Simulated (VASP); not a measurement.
# WS2 in VASP: further runs, part 2 of 2

VASP 6.6.1. The steps go on from the part before.

## Step 3: Single point, HSE06 (strain +2.0%)

Contents of POSCAR:

```
WS2
1.0
    3.2439172508      0.0000000000      0.0000000000
   -1.6219586254      2.8093147470      0.0000000000
    0.0000000000      0.0000000000     30.8325707176
W S
1 2
Direct
    0.3333333333      0.6666666667      0.2918991116
    0.6666666667      0.3333333333      0.3417929883
    0.6666666667      0.3333333333      0.2420052349
```

Contents of INCAR.step1:

```
ALGO = Normal ; DIPOL = 0.5 0.5 0.292
EDIFF = 1E-5 ; ENCUT = 520
GGA = PE ; IDIPOL = 3
ISIF = 2 ; ISMEAR = 0
LASPH = True ; LDIPOL = True
LREAL = False ; LWAVE = True
NBANDS = 20 ; NELM = 60
PREC = Accurate ; SIGMA = 0.01
```

Contents of INCAR.step2:

```
ALGO = Normal ; DIPOL = 0.5 0.5 0.292
EDIFF = 1E-6 ; ENCUT = 520
GGA = PE ; HFSCREEN = 0.2079
IDIPOL = 3 ; ISIF = 2
ISMEAR = 0 ; ISTART = 1
LASPH = True ; LCHARG = True
LDIPOL = True ; LELF = True
LHFCALC = True ; LREAL = False
LVACPOTAV = True ; LVHAR = True
LWAVE = False ; NBANDS = 20
NELM = 60 ; PREC = Accurate
PRECFOCK = Normal ; SIGMA = 0.01
```

Contents of KPOINTS:

```
k-points
0
Gamma
  6 6 1
```

Potentials or basis: VASP PAW PBE potentials, release 64 (W_sv, S).

Launch:

```bash
cat potpaw_PBE.64/W_sv/POTCAR potpaw_PBE.64/S/POTCAR > POTCAR
cp INCAR.step1 INCAR
mpirun -np 1 vasp_std > vasp.out
cp INCAR.step2 INCAR
mpirun -np 1 vasp_std > vasp.out
```

OUTCAR:

```text
EDIFF = 1E-6
   ENCUT = 520
   GGA = PE
   HFSCREEN = 0.2079
   ISIF = 2
   ISMEAR = 0
   ISTART = 1
   LASPH = True
   LHFCALC = True
   LREAL = False
   NELM = 60
   PREC = Accurate
   PRECFOCK = Normal

 ion  position               nearest neighbor table
   1  0.333  0.667  0.292-   2 2.42   3 2.42   2 2.42   3 2.42   2 2.42   3 2.42
   2  0.667  0.333  0.342-   1 2.42   1 2.42   1 2.42
   3  0.667  0.333  0.242-   1 2.42   1 2.42   1 2.42

  LATTYP: Found a hexagonal cell.
 ALAT       =     3.2439172508
 C/A-ratio  =     9.5047340403

  Lattice vectors:

 A1 = (   3.2439172508,   0.0000000000,   0.0000000000)
 A2 = (  -1.6219586254,   2.8093147470,   0.0000000000)
 A3 = (   0.0000000000,   0.0000000000,  30.8325707176)

Analysis of symmetry for initial positions (statically):
=====================================================================
 Subroutine PRICEL returns:
 Original cell was already a primitive cell.

 Routine SETGRP: Setting up the symmetry group for a
 hexagonal supercell.

 Subroutine GETGRP returns: Found 12 space group operations
 (whereof  6 operations were pure point group operations)
 out of a pool of 24 trial point group operations.

The static configuration has the point symmetry C_3v.
 The point group associated with its full space group is D_3h.

Analysis of symmetry for dynamics (positions and initial velocities):
=====================================================================
 Subroutine PRICEL returns:
 Original cell was already a primitive cell.

 Routine SETGRP: Setting up the symmetry group for a
 hexagonal supercell.

 Subroutine GETGRP returns: Found 12 space group operations
 (whereof  6 operations were pure point group operations)
 out of a pool of 24 trial point group operations.

The dynamic configuration has the point symmetry C_3v.
 The point group associated with its full space group is D_3h.

 Subroutine INISYM returns: Found 12 space group operations
 (whereof  6 operations are pure point group operations),
 and found     1 'primitive' translations

----------------------------------------------------------------------------------------

                                     Primitive cell

  volume of cell :     280.9829

  direct lattice vectors                    reciprocal lattice vectors
     3.243917251  0.000000000  0.000000000     0.308269269  0.177979346  0.000000000
    -1.621958625  2.809314747  0.000000000     0.000000000  0.355958691  0.000000000
     0.000000000  0.000000000 30.832570718     0.000000000  0.000000000  0.032433235

  length of vectors
     3.243917251  3.243917251 30.832570718     0.355958691  0.355958691  0.032433235

  position of ions in fractional coordinates (direct lattice)
     0.333333333  0.666666667  0.291899112
     0.666666667  0.333333333  0.341792988
     0.666666667  0.333333333  0.242005235

  ion indices of the primitive-cell ions
   primitive index   ion index
                 1           1
                 2           2
                 3           3

----------------------------------------------------------------------------------------
[... 32 lines left out ...]
  0.333333  0.166667  0.000000     12.000000
  0.333333  0.333333  0.000000      2.000000
   k-points           NKPTS =      7   k-points in BZ     NKDIM =     36   number of bands    NBANDS=     20
   number of dos      NEDOS =    301   number of ions     NIONS =      3
   total plane-waves  NPLWV = 138240
   dimension x,y,z NGX =    24 NGY =   24 NGZ =  240
   dimension x,y,z NGXF=    48 NGYF=   48 NGZF=  480
   ions per type =               1   2
   NGX,Y,Z   is equivalent  to a cutoff of  12.30, 12.30, 12.94 a.u.
   NGXF,Y,Z  is equivalent  to a cutoff of  24.60, 24.60, 25.88 a.u.
 SYSTEM =  unknown system
   PREC   = accura    normal or accurate (medium, high low for compatibility)
   ISTART =      1    job   : 0-new  1-cont  2-samecut
   ICHARG =      0    charge: 1-file 2-atom 10-const
   ISPIN  =      1    spin polarized calculation?
   LNONCOLLINEAR =      F non collinear calculations
   LSORBIT =      F    spin-orbit coupling
   LASPH  =      T    aspherical Exc in radial PAW
   ENCUT  =  520.0 eV  38.22 Ry    6.18 a.u.   6.03  6.03 57.33*2*pi/ulx,y,z
   NELM   =     60;   NELMIN=  2; NELMDL=  0     # of ELM steps
   EDIFF  = 0.1E-05   stopping-criterion for ELM
   LREAL  =      F    real-space projection
   EDIFFG = 0.1E-04   stopping-criterion for IOM
   NSW    =      0    number of steps for IOM
   IBRION =     -1    ionic relax: 0-MD 1-quasi-New 2-CG
   NFREE  =      0    steps in history (QN), initial steepest desc. (CG)
   ISIF   =      2    stress and relaxation
   ISYM   =      3    0-nonsym 1-usesym 2-fastsym
   POTIM  = 0.5000    time-step for ionic-motion
   TEBEG  =    0.0;   TEEND  =   0.0 temperature during run
   PSTRESS=    0.0 pullay stress
   NELECT =      26.0000    total number of electrons
   NUPDOWN=      -1.0000    fix difference up-down
   EMIN   =  10.00;   EMAX   =-10.00  energy-range for DOS
   EFERMI =   0.00;   METHOD = LEGACY
   ISMEAR =     0;   SIGMA  =   0.01  broadening in eV -4-tet -1-fermi 0-gaus
   EFERMI_NEDOS =   21; number of points for ismear=-14 and -15
   IALGO  =     38    algorithm
   IMIX   =      1    mixing-type and parameters
     AMIX     =   0.40;   BMIX     =  1.00
     AMIX_MAG =   1.60;   BMIX_MAG =  1.00
  volume/ion in A,a.u.               =      93.66       632.06
  Fermi-wavevector in a.u.,A,eV,Ry     =   0.740467  1.399281  7.459966  0.548292
  Thomas-Fermi vector in A             =   1.834877
   LORBIT       =      0    0 simple, 1 ext, 2 COOP (PROOUT), +10 PAW based schemes
   GGA     = PE    functional components
   LHFCALC =     T    Hartree Fock is set to
   PRECFOCK=normal    Normal, Fast or Accurate (Low or Medium for compatibility)
   ENCUT4O =  -1.0   cutoff for four orbital integrals eV
   NKREDX  =     1    reduce k-point grid by
   NKREDY  =     1    reduce k-point grid by
   NKREDZ  =     1    reduce k-point grid by
   AEXX    =    0.2500 exact exchange contribution
   HFSCREEN=    0.2079 screening length (either q_TF or 0.3 A-1)
   HFSCREENC=   0.2079 screening length for correlation (either q_TF or 0.3 A-1)
   ENCUTFOCK=  -1.0 apply spherical cutoff to Coloumb kernel
   IVDW    =     0    specifies the selected vdW correction
   LEPSILON=     F    determine dielectric tensor
   LRPA    =     F    only Hartree local field effects (RPA)
 non-spin polarized calculation
 Gauss-broadening in eV      SIGMA  =   0.01
  energy-cutoff  :      520.00
  volume of cell :      280.98
 maximum number of plane-waves:      7644
  NGX = 20; NGY = 20; NGZ =180

 number of electron      26.0000005 magnetization

 dipolmoment           0.000000      0.000000      0.000002 electrons x Angstroem

 Free energy of the ion-electron system (eV)
  ---------------------------------------------------
  ext. energy  EPLUGINS =         0.00000000
  ---------------------------------------------------
  free energy    TOTEN  =       -28.03950113 eV

  energy without entropy =      -28.03950113  energy(sigma->0) =      -28.03950113

 E-fermi :  -3.3687     XC(G=0):  -2.0155

 val. band max:       -3.5751925395   @ k =   0.0000   0.0000   0.0000
 cond. band min:      -1.7964268982   @ k =   0.3333   0.3333   0.0000
 fundamental gap:      1.7787656413
 Fermi energy:        -3.3687422864

 k-point     1 :       0.0000    0.0000    0.0000
  band No.  band energies     occupation
      1     -81.8952      2.00000
      2     -44.6297      2.00000
      3     -44.5047      2.00000
      4     -44.5047      2.00000
      5     -20.0335      2.00000
      6     -18.1867      2.00000
[... 150 lines left out ...]
     19       3.9675      0.00000
     20       6.3781      0.00000

------------------------ aborting loop because EDIFF is reached ----------------------------------------

  FORCE on cell =-STRESS in cart. coord.  units (eV):
  Direction    XX          YY          ZZ          XY          YZ          ZX
  --------------------------------------------------------------------------------------
  -------------------------------------------------------------------------------------
  Total       -3.1154251     -3.1154251     -0.7781413      0.0000000      0.0000000      0.0000000
  in kB      -17.7642958    -17.7642958     -4.4369971      0.0000000      0.0000000      0.0000000
  external PRESSURE =     -13.3218629 kB  Pullay stress =       0.0000000 kB

 VOLUME and BASIS-vectors are now :
 -----------------------------------------------------------------------------
  energy-cutoff  :      520.00
  volume of cell :      280.98
      direct lattice vectors                 reciprocal lattice vectors
     3.243917251  0.000000000  0.000000000     0.308269269  0.177979346  0.000000000
    -1.621958625  2.809314747  0.000000000     0.000000000  0.355958691  0.000000000
     0.000000000  0.000000000 30.832570718     0.000000000  0.000000000  0.032433235

 POSITION                                       TOTAL-FORCE (eV/Angst)
 -----------------------------------------------------------------------------------
     -0.00000      1.87288      9.00000        -0.000000     -0.000000     -0.000000
      1.62196      0.93644     10.53836         0.000000      0.000000     -0.240916
      1.62196      0.93644      7.46164         0.000000      0.000000      0.240916
 -----------------------------------------------------------------------------------
    total drift:                               -0.000002      0.000001     -0.000015

  FREE ENERGIE OF THE ION-ELECTRON SYSTEM (eV)
  ---------------------------------------------------
  free  energy   TOTEN  =       -28.0395011255 eV

  energy  without entropy=      -28.0395011255  energy(sigma->0) =      -28.03950113

 vacuum level on the upper side and lower side of the slab         2.395         2.395
```

Wall time 37 min (1 thread of Intel Xeon Platinum 8259CL at 2.50GHz (Skylake/Cascade Lake), shared host); peak memory 0.55 GiB.

Results:

* Free energy: -28.0395 eV
* Largest force: 0.241 eV/Å
* Band gap on the k mesh: 1.78 eV (least direct gap 2.00 eV)

Forces on the atoms (eV/Å):
```
W    0.000  0.000  0.000
S    0.000  0.000 -0.241
S    0.000  0.000  0.241
```

Levels at points of the mesh, in eV from the valence-band top:
```
           k point  band 9  band 10  band 11  band 12  band 13  band 14  band 15  band 16  band 17  band 18
(0.00, 0.00, 0.00)   -3.67    -2.40    -2.25    -2.25     0.00     3.27     3.27     3.49     3.49     5.35
(0.50, 0.00, 0.00)   -5.17    -4.14    -2.52    -1.95    -1.25     3.05     3.56     4.66     5.40     5.71
```

Caveat: the cell differs from its parent crystal (strain +2.0%); the PAW data sets were made with another functional, which shifts forces and pressure a little; spin-orbit coupling is left out, which moves the levels of the heavy elements.
